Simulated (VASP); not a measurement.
# TiN (Fm-3m) in VASP: notebook, part 2 of 2

VASP 6.6.1. The steps go on from the part before.

### 3 Single point, LDA

Input file INCAR:

```
SYSTEM = TiN
PREC = Accurate
ENCUT = 600
EDIFF = 1E-6
ISMEAR = 0
SIGMA = 0.1
LREAL = .False.
LASPH = .True.
NELM = 120
ALGO = Normal
ISIF = 2
LWAVE = .False.
LCHARG = .False.
GGA = CA
NBANDS = 16
GGA_COMPAT = .False.
```

Input file KPOINTS:

```
regular mesh
0
Gamma
  8 8 8
  0 0 0
```

Input file POSCAR:

```
TiN
1.0
    0.0000000000      2.0864398281      2.0864398281
    2.0864398281      0.0000000000      2.0864398281
    2.0864398281      2.0864398281      0.0000000000
Ti N
1 1
Direct
    0.0000000000      0.0000000000      0.0000000000
    0.5000000000      0.5000000000      0.5000000000
```

Potentials or basis: VASP PAW LDA potentials, release 64 (Ti_sv, N).

Command:

```bash
cat potpaw_LDA.64/Ti_sv/POTCAR potpaw_LDA.64/N/POTCAR > POTCAR
mpirun -np 1 vasp_std > vasp.out
```

OUTCAR:

```text
SYSTEM = TiN
   PREC = Accurate
   ENCUT = 600
   EDIFF = 1E-6
   ISMEAR = 0
   LREAL = .False.
   LASPH = .True.
   NELM = 120
   ISIF = 2
   GGA = CA

 ion  position               nearest neighbor table
   1  0.000  0.000  0.000-   2 2.09   2 2.09   2 2.09   2 2.09   2 2.09   2 2.09
   2  0.500  0.500  0.500-   1 2.09   1 2.09   1 2.09   1 2.09   1 2.09   1 2.09

  LATTYP: Found a face centered cubic cell.
 ALAT       =     4.1728796562

  Lattice vectors:

 A1 = (   0.0000000000,   2.0864398281,   2.0864398281)
 A2 = (   2.0864398281,   0.0000000000,   2.0864398281)
[... 642 lines left out ...]

  FORCE on cell =-STRESS in cart. coord.  units (eV):
  Direction    XX          YY          ZZ          XY          YZ          ZX
  --------------------------------------------------------------------------------------
  -------------------------------------------------------------------------------------
  Total        0.1043152      0.1043152      0.1043152      0.0000000     -0.0000000      0.0000000
  in kB        9.2004863      9.2004863      9.2004863      0.0000000     -0.0000000      0.0000000
  external PRESSURE =       9.2004863 kB  Pullay stress =       0.0000000 kB

 VOLUME and BASIS-vectors are now :
 -----------------------------------------------------------------------------
  energy-cutoff  :      600.00
  volume of cell :       18.17
      direct lattice vectors                 reciprocal lattice vectors
     0.000000000  2.086439828  2.086439828    -0.239642665  0.239642665  0.239642665
     2.086439828  0.000000000  2.086439828     0.239642665 -0.239642665  0.239642665
     2.086439828  2.086439828  0.000000000     0.239642665  0.239642665 -0.239642665

 POSITION                                       TOTAL-FORCE (eV/Angst)
 -----------------------------------------------------------------------------------
      0.00000      0.00000      0.00000         0.000000      0.000000      0.000000
      2.08644      2.08644      2.08644         0.000000      0.000000     -0.000000
 -----------------------------------------------------------------------------------
    total drift:                                0.000000     -0.000000     -0.000000

  FREE ENERGIE OF THE ION-ELECTRON SYSTEM (eV)
  ---------------------------------------------------
  free  energy   TOTEN  =       -21.6620105808 eV

  energy  without entropy=      -21.6535859310  energy(sigma->0) =      -21.65779826
```

OSZICAR:

```text
N       E                     dE             d eps       ncg     rms          rms(c)
DAV:   1     0.136563217408E+03    0.13656E+03   -0.90599E+03   936   0.140E+03
DAV:   2    -0.187926686992E+02   -0.15536E+03   -0.14626E+03  1064   0.356E+02
DAV:   3    -0.265606078277E+02   -0.77679E+01   -0.77161E+01  1104   0.817E+01
DAV:   4    -0.267184968121E+02   -0.15789E+00   -0.15771E+00  1176   0.110E+01
DAV:   5    -0.267222075031E+02   -0.37107E-02   -0.37106E-02  1048   0.144E+00    0.190E+01
DAV:   6    -0.220979412533E+02    0.46243E+01   -0.12794E+01  1224   0.544E+01    0.716E+00
DAV:   7    -0.217087023757E+02    0.38924E+00   -0.14822E+00  1104   0.161E+01    0.527E+00
DAV:   8    -0.218487537082E+02   -0.14005E+00   -0.83677E-01  1296   0.132E+01    0.559E+00
DAV:   9    -0.216708080716E+02    0.17795E+00   -0.22164E-01  1064   0.760E+00    0.142E+00
DAV:  10    -0.216647150328E+02    0.60930E-02   -0.31405E-02  1136   0.202E+00    0.354E-01
DAV:  11    -0.216620688401E+02    0.26462E-02   -0.47048E-03  1224   0.703E-01    0.154E-01
DAV:  12    -0.216620739287E+02   -0.50886E-05   -0.42320E-04   992   0.208E-01    0.887E-02
DAV:  13    -0.216620176100E+02    0.56319E-04   -0.21661E-04  1056   0.244E-01    0.175E-02
DAV:  14    -0.216620118301E+02    0.57800E-05   -0.10470E-05  1104   0.397E-02    0.106E-02
DAV:  15    -0.216620106611E+02    0.11689E-05   -0.30712E-06  1136   0.218E-02    0.749E-03
DAV:  16    -0.216620105808E+02    0.80329E-07   -0.33977E-07   640   0.616E-03
   1 F= -.21662011E+02 E0= -.21657798E+02  d E =-.842465E-02
```

stdout:

```text
POSCAR found type information on POSCAR TiN
 POSCAR found :  2 types and       2 ions
 scaLAPACK will be used
 LDA part: xc-table for (Slater(with rela. corr.)+CA(PZ))
 , standard interpolation
 POSCAR, INCAR and KPOINTS ok, starting setup
 FFT: planning ... GRIDC
 FFT: planning ... GRID_SOFT
 FFT: planning ... GRID
 WAVECAR not read
 entering main loop
```

It took 7.5 s on 1 thread of Intel Xeon 8481C, shared host; peak memory 0.13 GiB.

Results:

```yaml
Free_energy: -21.6620 eV
Pressure: 0.9 GPa
Band_gap_on_the_k_mesh: zero (an odd number of electrons rules out a gap without spin polarisation)
```

Levels at points of the mesh, in eV from the Fermi level:
| k point | band 6 | band 7 | band 8 | band 9 | band 10 | band 11 | band 12 | band 13 |
| --- | --- | --- | --- | --- | --- | --- | --- | --- |
| (0.00, 0.00, 0.00) | -2.08 | -2.08 | -2.08 | -0.70 | -0.70 | -0.70 | 0.59 | 0.59 |
| (0.50, 0.00, 0.00) | -8.38 | -5.75 | -5.75 | 1.81 | 1.81 | 2.55 | 6.13 | 6.13 |
| (0.50, 0.50, 0.00) | -5.89 | -3.33 | -3.27 | -3.27 | 1.75 | 2.58 | 2.58 | 4.04 |

Caveat: an odd number of electrons without spin polarisation forces a metal; a magnetic or distorted state may lie lower.

### 4 Single point, LDA

This run uses another cell than the first one, of 9.33 Å³/atom.

Input file INCAR:

```
SYSTEM = TiN
ALGO = Normal ; EDIFF = 1E-6
ENCUT = 600 ; GGA_COMPAT = .FALSE.
ISIF = 2 ; ISMEAR = 0
LASPH = .TRUE. ; LCHARG = .FALSE.
LREAL = .FALSE. ; LWAVE = .FALSE.
NBANDS = 16 ; NELM = 120
PREC = Accurate ; SIGMA = 0.1
```

Input file KPOINTS:

```
k-points
0
G
  8 8 8
  0 0 0
```

Input file POSCAR:

```
TiN
1.0
    0.0000000000      2.1050000000      2.1050000000
    2.1050000000      0.0000000000      2.1050000000
    2.1050000000      2.1050000000      0.0000000000
Ti N
1 1
Direct
    0.0000000000      0.0000000000      0.0000000000
    0.5000000000      0.5000000000      0.5000000000
```

Command:

```bash
cat potpaw_LDA.64/Ti_sv/POTCAR potpaw_LDA.64/N/POTCAR > POTCAR
mpirun -np 1 vasp_std > vasp.out
```

Run time: 6.6 s. Hardware: 1 thread of Intel Xeon (Emerald Rapids), shared host; peak memory 0.13 GiB.

The run converged. Its results:

| Property | Result |
| --- | --- |
| Free energy | -21.6530 eV |
| Pressure | -7.2 GPa |
| Band gap on the k mesh | zero (an odd number of electrons rules out a gap without spin polarisation) |

Levels at points of the mesh, in eV from the Fermi level:
```tsv
k point	band 6	band 7	band 8	band 9	band 10	band 11	band 12	band 13
(0.00, 0.00, 0.00)	-2.05	-2.05	-2.05	-0.67	-0.67	-0.67	0.57	0.57
(0.50, 0.00, 0.00)	-8.21	-5.61	-5.61	1.74	1.74	2.44	5.92	5.92
(0.50, 0.50, 0.00)	-5.83	-3.23	-3.23	-3.21	1.68	2.47	2.47	3.83
```

Caveat: the cell stands under tension; an odd number of electrons without spin polarisation forces a metal; a magnetic or distorted state may lie lower.

### 5 The runs side by side

```csv
task,cell,k mesh,gap on the mesh (eV),pressure (GPa)
relaxation of cell and atoms,"relaxed from a = 2.951 Å, angles 60.0°, 2 atoms",18 × 18 × 18,none,0.0
single point,"a = 2.951 Å, angles 60.0°, 2 atoms",8 × 8 × 8,none,0.9
single point,"a = 2.977 Å, angles 60.0°, 2 atoms",8 × 8 × 8,none,-7.2
```

Alike in all rows: level LDA; potentials or basis VASP PAW LDA potentials, release 64 (Ti_sv, N); no spin polarisation; cutoff (eV) 600; smearing gaussian 0.1 eV.

Caveats: an odd number of electrons without spin polarisation forces a metal; a magnetic or distorted state may lie lower; the cell stands under tension (at least some runs).

Absolute energies hang on the potentials; compare differences alone.
